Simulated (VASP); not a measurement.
# Ga24BN24Cl3 in VASP: single point with PBE+D3(BJ)

Aim: the single point of Ga24BN24Cl3 with PBE+D3(BJ).

Everything below comes from runs of VASP 6.6.1. Logs are shortened: lines on timing, memory, paths and dates and some standing lists are left out, and cuts for length are marked.

**1. The cell of the first run**

The cell holds a slab with vacuum, 52 atoms: a = 9.567 Å, b = 10.370 Å, c = 19.182 Å, α = 90.00°, β = 90.00°, γ = 90.00°.

**2. Single point, PBE+D3(BJ)**

Contents of INCAR:

```
SYSTEM = Ga24BN24Cl3
ALGO = Normal ; EDIFF = 1E-6
ENCUT = 520 ; GGA = PE
GGA_COMPAT = .FALSE. ; ISIF = 2
ISMEAR = 0 ; IVDW = 12
LASPH = .TRUE. ; LCHARG = .TRUE.
LELF = .TRUE. ; LREAL = Auto
LVHAR = .TRUE. ; LWAVE = .FALSE.
NBANDS = 260 ; NELM = 120
NELMDL = -8 ; PREC = Accurate
SIGMA = 0.03
```

Contents of KPOINTS:

```
k-points
0
G
  1 1 1
  0 0 0
```

Contents of POSCAR:

```
Ga24BN24Cl3
1.0
    9.5670000000      0.0000000000      0.0000000000
    0.0000000000     10.3700000000      0.0000000000
    0.0000000000      0.0000000000     19.1823400000
Ga N B Cl
24 24 1 3
Direct
    0.1666669802      0.0000000000      0.1303279996
    0.0000000000      0.2500000000      0.1783190163
   -0.0028326539      0.0032315333      0.2816951946
    0.1676378175      0.2676648023      0.3113047730
    0.1666669802      0.5000000000      0.1303279996
    0.0000000000      0.7500000000      0.1783190163
   -0.0001805164      0.5033572806      0.2816871664
    0.1675171945      0.7652897782      0.3119564662
    0.5000000000      0.0000000000      0.1303279996
    0.3333330198      0.2500000000      0.1783190163
    0.3246740880      0.0036986500      0.2759273895
    0.5020001045      0.2663941176      0.3148246252
    0.5000000000      0.5000000000      0.1303279996
    0.3333330198      0.7500000000      0.1783190163
    0.3337189297      0.5054806172      0.2812557801
    0.5033262256      0.7478182257      0.3306211338
    0.8333330198      0.0000000000      0.1303279996
    0.6666669802      0.2500000000      0.1783190163
    0.6697762099      0.0040643202      0.2785662229
    0.8321268945      0.2682272903      0.3104599335
    0.8333330198      0.5000000000      0.1303279996
    0.6666669802      0.7500000000      0.1783190163
    0.6661810390      0.5067118611      0.2807528696
    0.8306612313      0.7650069431      0.3126988678
    0.1666669802      0.1885000000      0.1303279996
    0.0000000000      0.4385000000      0.1783190163
   -0.0000067942      0.1889822565      0.2811692421
    0.1672838925      0.4424047252      0.3216645102
    0.1666669802      0.6885000000      0.1303279996
    0.0000000000      0.9385000000      0.1783190163
   -0.0006626947      0.6893084860      0.2815084604
    0.1649067628      0.9411189971      0.3202870974
    0.5000000000      0.1885000000      0.1303279996
    0.3333330198      0.4385000000      0.1783190163
    0.3349929968      0.1877526519      0.2808137589
    0.5002357061      0.4419621022      0.3195641408
    0.5000000000      0.6885000000      0.1303279996
    0.3333330198      0.9385000000      0.1783190163
    0.3375877496      0.6930106075      0.2820862835
    0.4981474862      0.9440379942      0.3309978866
    0.8333330198      0.1885000000      0.1303279996
    0.6666669802      0.4385000000      0.1783190163
    0.6664615867      0.1885186114      0.2779074920
    0.8321805164      0.4427391514      0.3212737341
    0.8333330198      0.6885000000      0.1303279996
    0.6666669802      0.9385000000      0.1783190163
    0.6638095537      0.6940815815      0.2774794942
    0.8306375039      0.9411405014      0.3226383747
    0.4707617853      0.9935406943      0.3983369078
    0.3506547507      0.9320343298      0.4591171359
    0.5657870806      0.6878395371      0.4366149802
    0.5462885962      1.1456462874      0.4312762155
```

Potentials or basis: VASP PAW PBE potentials, release 64 (Ga_d, N, B, Cl).

Command:

```bash
cat potpaw_PBE.64/Ga_d/POTCAR potpaw_PBE.64/N/POTCAR potpaw_PBE.64/B/POTCAR potpaw_PBE.64/Cl/POTCAR > POTCAR
mpirun -np 1 vasp_gam > vasp.out
```

OUTCAR:

```text
SYSTEM = Ga24BN24Cl3
   EDIFF = 1E-6
   ENCUT = 520
   GGA = PE
   ISIF = 2
   ISMEAR = 0
   IVDW = 12
   LASPH = .TRUE.
   LREAL = Auto
   NELM = 120
   NELMDL = -8
   PREC = Accurate
 IVDW          = 12

 ion  position               nearest neighbor table
   1  0.167  0.000  0.130-  38 1.95  30 1.95  25 1.95
   2  0.000  0.250  0.178-  25 1.95  41 1.95  26 1.95  27 2.07
   3  0.997  0.003  0.282-  32 1.88  48 1.89  27 1.93  30 2.09
   4  0.168  0.268  0.311-  28 1.82  27 1.89  35 1.90
   5  0.167  0.500  0.130-  34 1.95  26 1.95  29 1.95
   6  0.000  0.750  0.178-  29 1.95  45 1.95  30 1.95  31 2.08
   7  1.000  0.503  0.282-  44 1.88  28 1.89  31 1.93  26 2.09
   8  0.168  0.765  0.312-  32 1.83  39 1.88  31 1.88
   9  0.500  0.000  0.130-  38 1.95  46 1.95  33 1.95
  10  0.333  0.250  0.178-  25 1.95  33 1.95  34 1.95  35 2.07
  11  0.325  0.004  0.276-  32 1.87  35 1.91  38 1.99  40 2.06
  12  0.502  0.266  0.315-  36 1.82  43 1.91  35 1.91  52 2.60
  13  0.500  0.500  0.130-  34 1.95  42 1.95  37 1.95
  14  0.333  0.750  0.178-  29 1.95  37 1.95  38 1.95  39 2.08
  15  0.334  0.505  0.281-  36 1.87  28 1.89  39 1.95  34 2.09
  16  0.503  0.748  0.331-  39 1.92  47 1.93  40 2.04  51 2.21
  17  0.833  0.000  0.130-  46 1.95  30 1.95  41 1.95
[... 17 lines left out ...]
  35  0.335  0.188  0.281-   4 1.90  12 1.91  11 1.91  10 2.07
  36  0.500  0.442  0.320-  12 1.82  15 1.87  23 1.88
  37  0.500  0.688  0.130-  14 1.95  22 1.95  13 1.95
  38  0.333  0.938  0.178-   1 1.95   9 1.95  14 1.95  11 1.99
  39  0.338  0.693  0.282-   8 1.88  16 1.92  15 1.95  14 2.08
  40  0.498  0.944  0.331-  49 1.41  19 2.02  16 2.04  11 2.06
  41  0.833  0.188  0.130-  18 1.95   2 1.95  17 1.95
  42  0.667  0.438  0.178-  21 1.95  13 1.95  18 1.95  23 2.09
  43  0.666  0.189  0.278-  20 1.89  12 1.91  19 1.91  18 2.01
  44  0.832  0.443  0.321-  20 1.82   7 1.88  23 1.89
  45  0.833  0.688  0.130-  22 1.95   6 1.95  21 1.95
  46  0.667  0.938  0.178-  17 1.95   9 1.95  22 1.95  19 2.04
  47  0.664  0.694  0.277-  24 1.88  16 1.93  23 1.94  22 1.99
  48  0.831  0.941  0.323-  24 1.84  19 1.87   3 1.89
  49  0.471  0.994  0.398-  40 1.41  50 1.76  52 1.85
  50  0.351  0.932  0.459-  49 1.76
  51  0.566  0.688  0.437-  16 2.21
  52  0.546  0.146  0.431-  49 1.85  12 2.60

  LATTYP: Found a simple orthorhombic cell.
 ALAT       =     9.5670000000
 B/A-ratio  =     1.0839343577
 C/A-ratio  =     2.0050527856

  Lattice vectors:

 A1 = (   9.5670000000,   0.0000000000,   0.0000000000)
 A2 = (   0.0000000000,  10.3700000000,   0.0000000000)
 A3 = (   0.0000000000,   0.0000000000,  19.1823400000)

Analysis of symmetry for initial positions (statically):
=====================================================================
 Subroutine PRICEL returns:
 Original cell was already a primitive cell.

 Routine SETGRP: Setting up the symmetry group for a
 simple orthorhombic supercell.

 Subroutine GETGRP returns: Found  1 space group operations
 (whereof  1 operations were pure point group operations)
 out of a pool of  8 trial point group operations.

The static configuration has the point symmetry C_1 .

Analysis of symmetry for dynamics (positions and initial velocities):
=====================================================================
 Subroutine PRICEL returns:
 Original cell was already a primitive cell.

 Routine SETGRP: Setting up the symmetry group for a
 simple orthorhombic supercell.

 Subroutine GETGRP returns: Found  1 space group operations
 (whereof  1 operations were pure point group operations)
 out of a pool of  8 trial point group operations.

The dynamic configuration has the point symmetry C_1 .

 Subroutine INISYM returns: Found  1 space group operations
 (whereof  1 operations are pure point group operations),
 and found     1 'primitive' translations

----------------------------------------------------------------------------------------

                                     Primitive cell

  volume of cell :    1903.0759

  direct lattice vectors                    reciprocal lattice vectors
     9.567000000  0.000000000  0.000000000     0.104525975  0.000000000  0.000000000
     0.000000000 10.370000000  0.000000000     0.000000000  0.096432015  0.000000000
     0.000000000  0.000000000 19.182340000     0.000000000  0.000000000  0.052131283

  length of vectors
     9.567000000 10.370000000 19.182340000     0.104525975  0.096432015  0.052131283

  position of ions in fractional coordinates (direct lattice)
     0.166666980  0.000000000  0.130328000
     0.000000000  0.250000000  0.178319016
     0.997167346  0.003231533  0.281695195
     0.167637818  0.267664802  0.311304773
     0.166666980  0.500000000  0.130328000
     0.000000000  0.750000000  0.178319016
[... 44 lines left out ...]
     0.565787081  0.687839537  0.436614980
     0.546288596  0.145646287  0.431276215

  ion indices of the primitive-cell ions
   primitive index   ion index
                 1           1
                 2           2
                 3           3
                 4           4
                 5           5
                 6           6
[... 44 lines left out ...]
                51          51
                52          52

----------------------------------------------------------------------------------------

 KPOINTS: k-points

Automatic generation of k-mesh.
 Grid dimensions read from file:
 generate k-points for:    1    1    1

 Generating k-lattice:

  Cartesian coordinates                     Fractional coordinates (reciprocal lattice)
     0.104525975  0.000000000  0.000000000     1.000000000  0.000000000  0.000000000
     0.000000000  0.096432015  0.000000000     0.000000000  1.000000000  0.000000000
     0.000000000  0.000000000  0.052131283     0.000000000  0.000000000  1.000000000

  Length of vectors
     0.104525975  0.096432015  0.052131283

  Shift w.r.t. Gamma in fractional coordinates (k-lattice)
     0.000000000  0.000000000  0.000000000

 Subroutine IBZKPT returns following result:
 ===========================================

 Found      1 irreducible k-points:

 Following reciprocal coordinates:
            Coordinates               Weight
  0.000000  0.000000  0.000000      1.000000
   k-points           NKPTS =      1   k-points in BZ     NKDIM =      1   number of bands    NBANDS=    260
   number of dos      NEDOS =    301   number of ions     NIONS =     52
   total plane-waves  NPLWV = 829440
   dimension x,y,z NGX =    72 NGY =   80 NGZ =  144
   dimension x,y,z NGXF=   144 NGYF=  160 NGZF=  288
   ions per type =              24  24   1   3
   NGX,Y,Z   is equivalent  to a cutoff of  12.51, 12.83, 12.48 a.u.
   NGXF,Y,Z  is equivalent  to a cutoff of  25.02, 25.65, 24.96 a.u.
 SYSTEM =  Ga24BN24Cl3
   PREC   = accura    normal or accurate (medium, high low for compatibility)
   ISTART =      0    job   : 0-new  1-cont  2-samecut
   ICHARG =      2    charge: 1-file 2-atom 10-const
   ISPIN  =      1    spin polarized calculation?
   LNONCOLLINEAR =      F non collinear calculations
   LSORBIT =      F    spin-orbit coupling
   LASPH  =      T    aspherical Exc in radial PAW
   ENCUT  =  520.0 eV  38.22 Ry    6.18 a.u.  17.79 19.28 35.67*2*pi/ulx,y,z
   NELM   =    120;   NELMIN=  2; NELMDL= -8     # of ELM steps
   EDIFF  = 0.1E-05   stopping-criterion for ELM
   LREAL  =      T    real-space projection
   EDIFFG = 0.1E-04   stopping-criterion for IOM
   NSW    =      0    number of steps for IOM
   IBRION =     -1    ionic relax: 0-MD 1-quasi-New 2-CG
   NFREE  =      0    steps in history (QN), initial steepest desc. (CG)
   ISIF   =      2    stress and relaxation
   ISYM   =      2    0-nonsym 1-usesym 2-fastsym
   POTIM  = 0.5000    time-step for ionic-motion
   TEBEG  =    0.0;   TEEND  =   0.0 temperature during run
   PSTRESS=    0.0 pullay stress
   NELECT =     456.0000    total number of electrons
   NUPDOWN=      -1.0000    fix difference up-down
   EMIN   =  10.00;   EMAX   =-10.00  energy-range for DOS
   EFERMI =   0.00;   METHOD = LEGACY
   ISMEAR =     0;   SIGMA  =   0.03  broadening in eV -4-tet -1-fermi 0-gaus
   EFERMI_NEDOS =   21; number of points for ismear=-14 and -15
   IALGO  =     38    algorithm
   IMIX   =      4    mixing-type and parameters
     AMIX     =   0.40;   BMIX     =  1.00
     AMIX_MAG =   1.60;   BMIX_MAG =  1.00
  volume/ion in A,a.u.               =      36.60       246.97
  Fermi-wavevector in a.u.,A,eV,Ry     =   1.016821  1.921513 14.067396  1.033924
  Thomas-Fermi vector in A             =   2.150186
   LORBIT       =      0    0 simple, 1 ext, 2 COOP (PROOUT), +10 PAW based schemes
   GGA     = PE    functional components
   LHFCALC =     F    Hartree Fock is set to
   AEXX    =    0.0000 exact exchange contribution
   IVDW    =    12    specifies the selected vdW correction
   LEPSILON=     F    determine dielectric tensor
   LRPA    =     F    only Hartree local field effects (RPA)
 non-spin polarized calculation
 Gauss-broadening in eV      SIGMA  =   0.03
  energy-cutoff  :      520.00
  volume of cell :     1903.08
 maximum number of plane-waves:     25614
 NGX is ok and might be reduce to    70
   NGX = 35   NGY = 39   NGZ = 71

 number of electron     455.9999961 magnetization

 Free energy of the ion-electron system (eV)
  ---------------------------------------------------
  ext. energy  EPLUGINS =         0.00000000
  ---------------------------------------------------
  free energy    TOTEN  =      -287.09984278 eV

  energy without entropy =     -287.09984278  energy(sigma->0) =     -287.09984278

 E-fermi :  -1.6239     XC(G=0):  -4.5498

 val. band max:       -1.7770400135   @ k =   0.0000   0.0000   0.0000
 cond. band min:      -0.9963468394   @ k =   0.0000   0.0000   0.0000
 fundamental gap:      0.7806931740
 Fermi energy:        -1.6239136932

 k-point     1 :       0.0000    0.0000    0.0000
  band No.  band energies     occupation
      1     -19.0561      2.00000
      2     -18.0345      2.00000
      3     -17.9363      2.00000
      4     -17.7226      2.00000
      5     -17.6780      2.00000
      6     -17.6539      2.00000
[... 232 lines left out ...]
    239       1.3352      0.00000
    240       1.9234      0.00000
 [bands above 240 left out]

------------------------ aborting loop because EDIFF is reached ----------------------------------------

 Edisp (eV)   -8.45014

 E8    (eV) :    -3.5332

  FORCE on cell =-STRESS in cart. coord.  units (eV):
  Direction    XX          YY          ZZ          XY          YZ          ZX
  --------------------------------------------------------------------------------------
  -------------------------------------------------------------------------------------
  Total      14.96377    -4.64882   -12.64567     0.18548    -6.48116     0.01435
  in kB      12.59782    -3.91379   -10.64624     0.15615    -5.45642     0.01208
  external pressure =       -0.65 kB  Pullay stress =        0.00 kB

 VOLUME and BASIS-vectors are now :
 -----------------------------------------------------------------------------
  energy-cutoff  :      520.00
  volume of cell :     1903.08
      direct lattice vectors                 reciprocal lattice vectors
     9.567000000  0.000000000  0.000000000     0.104525975  0.000000000  0.000000000
     0.000000000 10.370000000  0.000000000     0.000000000  0.096432015  0.000000000
     0.000000000  0.000000000 19.182340000     0.000000000  0.000000000  0.052131283

 POSITION                                       TOTAL-FORCE (eV/Angst)
 -----------------------------------------------------------------------------------
      1.59450      0.00000      2.50000        -0.319590      1.763934      1.691306
      0.00000      2.59250      3.42058        -0.053988     -0.835119     -1.579080
      9.53990      0.03351      5.40357        -0.005194      0.001094      0.022975
      1.60379      2.77568      5.97155         0.000136      0.024562      0.001233
      1.59450      5.18500      2.50000         0.019494      1.581879      1.772211
      0.00000      7.77750      3.42058        -0.091571     -0.959970     -1.520416
[... 44 lines left out ...]
      5.41289      7.13290      8.37530        -0.006088      0.002919     -0.010606
      5.22634      1.51035      8.27289        -0.022001     -0.064542     -0.039382
 -----------------------------------------------------------------------------------
    total drift:                               -0.001698      0.010264     -0.003437

  FREE ENERGIE OF THE ION-ELECTRON SYSTEM (eV)
  ---------------------------------------------------
  free  energy   TOTEN  =      -295.5499798935 eV

  energy  without entropy=     -295.5499798935  energy(sigma->0) =     -295.54997989
```

Wall time 54 min (1 thread of Intel Xeon 8259CL, shared host); peak memory 1.6 GiB.

Results:

| Property | Result |
| --- | --- |
| Free energy | -295.5500 eV |
| Largest force | 2.465 eV/Å |
| Band gap on the k mesh | 0.78 eV |
| Dispersion energy per atom | -0.163 eV |

Forces in eV/Å, atoms in the order of the input:
```
Ga  -0.320  1.764  1.691
Ga  -0.054 -0.835 -1.579
Ga  -0.005  0.001  0.023
Ga   0.000  0.025  0.001
Ga   0.019  1.582  1.772
Ga  -0.092 -0.960 -1.520
Ga   0.004 -0.004  0.025
Ga  -0.005  0.023 -0.005
Ga   0.132  1.820  1.558
Ga   0.128 -0.700 -1.504
Ga  -0.023  0.008  0.011
Ga   0.003  0.027  0.006
Ga   0.032  1.684  1.718
Ga   0.321 -1.178 -1.194
Ga   0.014 -0.012  0.025
Ga   0.005 -0.012  0.019
Ga   0.174  1.764  1.692
Ga  -0.035 -0.727 -1.617
Ga   0.023 -0.002  0.004
Ga  -0.001  0.021 -0.001
Ga  -0.052  1.658  1.722
Ga  -0.194 -1.041 -1.401
Ga  -0.008 -0.008  0.022
Ga  -0.005  0.030 -0.002
N    0.052 -0.636  0.564
N    0.038 -0.273 -0.861
N   -0.002  0.000  0.016
N   -0.006 -0.019 -0.015
N    0.001 -0.384  0.660
N   -0.019 -0.254 -0.852
N    0.005 -0.004  0.015
N    0.006 -0.026 -0.009
N   -0.089 -0.675  0.503
N   -0.062 -0.254 -0.903
N   -0.003 -0.003  0.009
N   -0.002 -0.008 -0.013
N   -0.107 -0.439  0.482
N    0.249 -0.332 -0.623
N   -0.015  0.000  0.015
N    0.008  0.012  0.000
N    0.049 -0.616  0.501
N    0.021 -0.259 -0.977
N    0.000 -0.003  0.018
N    0.001 -0.017 -0.014
N    0.115 -0.462  0.539
N   -0.307 -0.247 -0.523
N    0.016 -0.003  0.009
N    0.000 -0.023 -0.010
B   -0.037  0.039  0.101
Cl   0.054  0.023 -0.049
Cl  -0.006  0.003 -0.011
Cl  -0.022 -0.065 -0.039
```

Levels at points of the mesh, in eV from the valence-band top:
```tsv
k point	band 226	band 227	band 228	band 229	band 230	band 231
(0.00, 0.00, 0.00)	-0.26	-0.22	0.00	0.78	1.58	1.77
```

Caveat: the k points lie up to 0.66 Å⁻¹ apart; there is no dipole correction, which matters where the two faces differ; semilocal functionals underestimate gaps, and a narrow one can read as zero.
